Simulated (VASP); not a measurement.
NdMo:

```
Nd Mo
1.0
     2.43066    1.40334    2.20623
    -2.43066    1.40334    2.20623
     0.00000   -2.80669    2.20623
Nd Mo
1 1
Direct
  0.70914 0.70914 0.70914
  0.20872 0.20872 0.20872
```

The cell was generated, and may not be a known phase.

Base run:

| Property | Result |
| --- | --- |
| Program | VASP 6.6.1 |
| Functional | PBE |
| Potentials or basis | VASP PAW PBE potentials, release 64 (Nd_3, Mo_sv), 4f in core |
| Cutoff | 500 eV |
| k mesh | 6 × 6 × 6 |
| Occupations | gaussian, width 0.2 eV |
| Spin | no spin polarisation |

Its results: band gap on the k mesh zero (an odd number of electrons rules out a gap without spin polarisation); pressure 0.5 GPa; largest force 0.015 eV/Å.

Q: The run is repeated on the same cell with these changes: potentials or basis from VASP PAW PBE potentials, release 64 (Nd_3, Mo_sv), 4f in core to VASP PAW PBE potentials, release 64 (Nd, Mo_sv); cutoff from 500 eV to 600 eV; further incar settings from ALGO = Normal; EDIFF = 1e-06; NBANDS = 20 to ALGO = Normal; EDIFF = 1e-06; NBANDS = 21; valence electrons from 25 to 28. What comes out?

A: Band gap on the k mesh zero (bands 14 and 15 overlap by 0.17 eV); pressure -9.8 GPa; largest force 0.003 eV/Å.

Caveats: spin-orbit coupling is left out, which moves the levels of the heavy elements; the 4f electrons are frozen in the core, so they carry no moment and show no levels (at least some runs); the cell stands under tension (at least some runs); semilocal functionals describe open f shells poorly, which spoils levels, moments and volumes (at least some runs).

Time and hardware: of two timed runs behind this (PBE single point; inputs of 2 atoms), the shorter took 17 s of wall time and the longer 51 s, on one MPI rank of Intel Xeon (Emerald Rapids) or Intel Xeon Platinum 8488C (Sapphire Rapids). Launch command: `mpirun -np 1 vasp_std > vasp.out`. The hosts were shared with other jobs.
